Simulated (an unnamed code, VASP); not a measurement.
## Two plane-wave programs on AlClF2

```
Al Cl F
1.0
    -1.84332    1.84332    5.34165
     1.84332   -1.84332    5.34165
     1.84332    1.84332   -5.34165
Al Cl F
1 1 2
Direct
  0.00000 0.00000 0.00000
  0.50000 0.50000 0.00000
  0.15356 0.15356 0.00000
  0.84644 0.84644 0.00000
```

Alike in both runs: task relaxation of cell and atoms; functional PBE; k mesh 10 × 10 × 10; occupations gaussian, width 0.02 eV; no spin polarisation.

```csv
,VASP,unnamed code
version,VASP 6.6.1,unnamed code
potentials or method,"VASP PAW PBE potentials, release 64 (Al, Cl, F)","scalar-relativistic, plane waves, PAW"
plane-wave cutoff (eV),600,420
valence electrons in the cell,24,24
```

```csv
,VASP,unnamed code,unnamed code less VASP
"gap on the k mesh at the Fermi level, each at its own relaxed structure (eV)",3.92,3.93,+0.013
relaxed volume (Å³/atom),18.00,18.53,+0.530
relaxed length of the cell vector where the two differ most in proportion (Å),5.930,6.050,+0.1197
```

Run times:

- unnamed code: 63 s of wall time on 1 thread of an Arm Neoverse V2, started by `dft run input.yaml --threads 1 --pin off --max-ram 2560MiB --backend cpu --events-out ev --progress --plain --runs-dir out`.

Each time is that of a single run on a host shared with other jobs, which can slow it. The unnamed code's time covers its whole relaxation, of 9 steps. The unnamed code was a development build. These times show the scale of the cost.
